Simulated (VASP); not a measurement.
# Al6O (P-31m) in VASP: further runs, part 2 of 2

VASP 6.6.1.

## Step 3: Single point, PBE

This run uses another cell than the first one, of 14.92 Å³/atom.

Input file INCAR:

```
SYSTEM = Al6O
PREC = Accurate
ENCUT = 600
EDIFF = 1E-6
ISMEAR = 0
SIGMA = 0.2
LREAL = .False.
LASPH = .True.
NELM = 120
ALGO = Normal
ISIF = 2
LWAVE = .False.
LCHARG = .False.
GGA = PE
NBANDS = 21
GGA_COMPAT = .False.
```

Input file KPOINTS:

```
Automatic mesh
0
Gamma
  4 4 4
  0 0 0
```

Input file POSCAR:

```
Al6O
1.0
    5.1505258263      0.0000000000      0.0000000000
   -2.5752629132      4.4604862085      0.0000000000
    0.0000000000      0.0000000000      4.5458283453
Al O
6 1
Direct
    0.0000000000      0.6548011226      0.2630163395
    0.6548011226      0.6548011226      0.7369836605
    0.3451988774      0.3451988774      0.2630163395
    0.3451988774      0.0000000000      0.7369836605
    0.0000000000      0.3451988774      0.7369836605
    0.6548011226      0.0000000000      0.2630163395
    0.0000000000      0.0000000000      0.0000000000
```

Potentials or basis: VASP PAW PBE potentials, release 64 (Al, O).

The run is started by

```console
cat potpaw_PBE.64/Al/POTCAR potpaw_PBE.64/O/POTCAR > POTCAR
mpirun -np 1 vasp_std > vasp.out
```

OUTCAR:

```text
SYSTEM = Al6O
   PREC = Accurate
   ENCUT = 600
   EDIFF = 1E-6
   ISMEAR = 0
   LREAL = .False.
   LASPH = .True.
   NELM = 120
   ISIF = 2
   GGA = PE

 ion  position               nearest neighbor table
   1  0.000  0.655  0.263-   7 2.14   5 2.68   2 2.79   4 2.79   5 2.87   3 2.92   6 2.92   3 2.92
                             6 2.92   2 2.98   4 2.98   6 3.08   3 3.08
   2  0.655  0.655  0.737-   7 2.14   3 2.68   1 2.79   6 2.79   3 2.87   5 2.92   5 2.92   4 2.92
                             4 2.92   1 2.98   6 2.98   4 3.08   5 3.08
   3  0.345  0.345  0.263-   7 2.14   2 2.68   5 2.79   4 2.79   2 2.87   1 2.92   1 2.92   6 2.92
[... 517 lines left out ...]
  Total        0.2120173      0.2120173      0.1264827     -0.0000000      0.0000000      0.0000000
  in kB        3.2526332      3.2526332      1.9404163     -0.0000000      0.0000000      0.0000000
  external PRESSURE =       2.8152275 kB  Pullay stress =       0.0000000 kB

 VOLUME and BASIS-vectors are now :
 -----------------------------------------------------------------------------
  energy-cutoff  :      600.00
  volume of cell :      104.44
      direct lattice vectors                 reciprocal lattice vectors
     5.150525826  0.000000000  0.000000000     0.194154934  0.112095403  0.000000000
    -2.575262913  4.460486208  0.000000000     0.000000000  0.224190806  0.000000000
     0.000000000  0.000000000  4.545828345     0.000000000  0.000000000  0.219981910

 POSITION                                       TOTAL-FORCE (eV/Angst)
 -----------------------------------------------------------------------------------
     -1.68629      2.92073      1.19563        -0.006026      0.010438     -0.021951
      1.68629      2.92073      3.35020         0.006026      0.010438      0.021951
      0.88898      1.53975      1.19563        -0.006026     -0.010438     -0.021951
      1.77796      0.00000      3.35020        -0.012052     -0.000000      0.021951
     -0.88898      1.53975      3.35020         0.006026     -0.010438      0.021951
      3.37257      0.00000      1.19563         0.012052     -0.000000     -0.021951
      0.00000      0.00000      0.00000         0.000000     -0.000000      0.000000
 -----------------------------------------------------------------------------------
    total drift:                                0.000000     -0.000000     -0.000000

  FREE ENERGIE OF THE ION-ELECTRON SYSTEM (eV)
  ---------------------------------------------------
  free  energy   TOTEN  =       -29.9852044885 eV

  energy  without entropy=      -29.9601811145  energy(sigma->0) =      -29.97269280
```

It took 79 s on 1 thread of Intel Xeon 8481C, shared host; peak memory 0.24 GiB.

What came out:

```
Free energy            : -29.9852 eV
Pressure               : 0.3 GPa
Largest force          : 0.025 eV/Å
Band gap on the k mesh : zero (bands 12 and 13 overlap by 2.20 eV)
```

Forces on the atoms (eV/Å):
```
Al  -0.006  0.010 -0.022
Al   0.006  0.010  0.022
Al  -0.006 -0.010 -0.022
Al  -0.012  0.000  0.022
Al   0.006 -0.010  0.022
Al   0.012  0.000 -0.022
O    0.000  0.000  0.000
```

Levels at points of the mesh, in eV from the Fermi level:
| k point | band 9 | band 10 | band 11 | band 12 | band 13 | band 14 | band 15 | band 16 |
| --- | --- | --- | --- | --- | --- | --- | --- | --- |
| (0.00, 0.00, 0.00) | -3.52 | -2.12 | -1.60 | -1.60 | -0.44 | 1.96 | 1.96 | 2.68 |
| (0.50, 0.00, 0.00) | -2.04 | -1.75 | -1.22 | -0.38 | 1.04 | 1.39 | 1.52 | 1.76 |
| (0.00, 0.00, 0.50) | -2.44 | -2.44 | -2.07 | -1.69 | -1.69 | -1.58 | 0.39 | 2.54 |
| (0.50, 0.00, 0.50) | -4.17 | -2.33 | -1.08 | -0.84 | 2.78 | 2.83 | 2.86 | 3.13 |

## Step 4: Relaxation of cell and atoms, PBE

This run uses another cell than the first one, of 16.76 Å³/atom.

Input file INCAR:

```
PREC     = Accurate       # precision mode
ENCUT    = 600            # plane-wave cutoff, eV
EDIFF    = 1E-7           # SCF threshold, eV
ISMEAR   = 0              # smearing method
SIGMA    = 0.2            # smearing width, eV
LREAL    = F              # projectors in reciprocal space
LASPH    = T              # aspherical terms in the spheres
NELM     = 120            # most SCF steps
ALGO     = Normal         # electronic algorithm
ISIF     = 3              # what is computed and relaxed
LWAVE    = F              # write WAVECAR
LCHARG   = F              # write CHGCAR
GGA      = PE             # functional
IBRION   = 2              # ionic algorithm
NSW      = 36             # ionic steps
EDIFFG   = -0.08          # ionic threshold
GGA_COMPAT= F            
NELMIN   = 4
```

Input file KPOINTS:

```
regular mesh
0
Gamma
  4 4 3
```

Input file POSCAR:

```
Al6O
1.0
    5.2728500200      0.0000000000      0.0000000000
   -2.6364250100      4.5664220600      0.0000000000
    0.0000000000      0.0000000000      4.8719897400
Al O
6 1
Direct
    0.3330000000      0.0000000000      0.2500000000
    0.0000000000      0.3330000000      0.2500000000
    0.6670000000      0.6670000000      0.2500000000
    0.0000000000      0.6670000000      0.7500000000
    0.6670000000      0.0000000000      0.7500000000
    0.3330000000      0.3330000000      0.7500000000
    0.0000000000      0.0000000000      0.0000000000
```

The run is started by

```console
cat potpaw_PBE.64/Al/POTCAR potpaw_PBE.64/O/POTCAR > POTCAR
mpirun -np 1 vasp_std > vasp.out
```

Run time: 55 s. Hardware: 1 thread of Intel Xeon 8481C, shared host; peak memory 0.25 GiB.

Results (log left out):

```
Free energy                           : -29.9767 eV
Relaxed volume                        : 14.85 Å³/atom
Relaxed cell                          : a = 5.104 Å, b = 5.104 Å, c = 4.607 Å, α = 90.00°, β = 90.00°, γ = 120.00°
Space group after relaxing (to 0.1 Å) : P-31m (No. 162)
Energy gained by relaxing             : 83.1 meV/atom
Ionic steps                           : 4
Pressure after relaxing               : 0.4 GPa
Largest force after relaxing          : 0.025 eV/Å
Band gap on the k mesh                : zero (bands 12 and 13 overlap by 0.74 eV)
```

Forces in eV/Å, atoms in the order of the input:
```
Al   0.018  0.000  0.018
Al  -0.009  0.015  0.018
Al  -0.009 -0.015  0.018
Al   0.009 -0.015 -0.018
Al  -0.018  0.000 -0.018
Al   0.009  0.015 -0.018
O    0.000  0.000  0.000
```

Stress tensor (GPa, compression positive):
```
0.17 0.00 0.00
0.00 0.17 0.00
0.00 0.00 0.84
```

The path:
```csv
step,energy change (eV),largest force (eV/Å),pressure (GPa),volume (Å³)
1,0.0000,0.8799,-6.63,117.31
2,-0.4985,0.6099,-0.65,105.91
3,-0.5253,0.4964,1.63,102.96
4,-0.5817,0.0251,0.39,103.94
```

Final structure:
```
Al O
1.0
     5.10427    0.00000    0.00000
    -2.55214    4.42043    0.00000
     0.00000    0.00000    4.60670
Al O
6 1
Cartesian
  1.7603 0.0000 1.2084
  4.2241 1.5244 1.2084
  1.6720 2.8960 1.2084
  -1.6720 2.8960 3.3983
  0.7919 4.4204 3.3983
  0.8801 1.5244 3.3983
  0.0000 0.0000 4.6067
```

Levels at points of the mesh, in eV from the Fermi level:
```tsv
k point	band 9	band 10	band 11	band 12	band 13	band 14	band 15	band 16
(0.00, 0.00, 0.00)	-3.43	-2.32	-1.54	-1.54	-0.43	1.99	1.99	2.52
(0.50, 0.00, 0.00)	-2.26	-1.78	-1.23	-0.55	1.11	1.53	1.60	1.69
```

Caveat: the k points lie up to 0.45 Å⁻¹ apart in the final cell, too coarse for converged energies and pressures of a metal.

## Step 5: The runs side by side

```tsv
task	cell	k mesh	gap on the mesh (eV)	pressure (GPa)	largest force (eV/Å)
single point	a = 5.121, b = 5.121, c = 4.634 Å, angles 90.0, 90.0, 120.0°, 7 atoms, atomic positions A	4 × 4 × 3	none	-0.7	0.10
single point	a = 5.151, b = 5.151, c = 4.546 Å, angles 90.0, 90.0, 120.0°, 7 atoms, atomic positions B	4 × 4 × 4	none	0.3	0.03
relaxation of cell and atoms	relaxed from a = 5.273, b = 5.273, c = 4.872 Å, angles 90.0, 90.0, 120.0°, 7 atoms, atomic positions C	4 × 4 × 3	none	0.4	0.03
```

Alike in all rows: level PBE; potentials or basis VASP PAW PBE potentials, release 64 (Al, O); no spin polarisation; cutoff (eV) 600; smearing gaussian 0.2 eV.

Caveats: some runs use coarse meshes.

Total energies depend on the potentials used, so only differences within one code and one set of settings carry meaning.
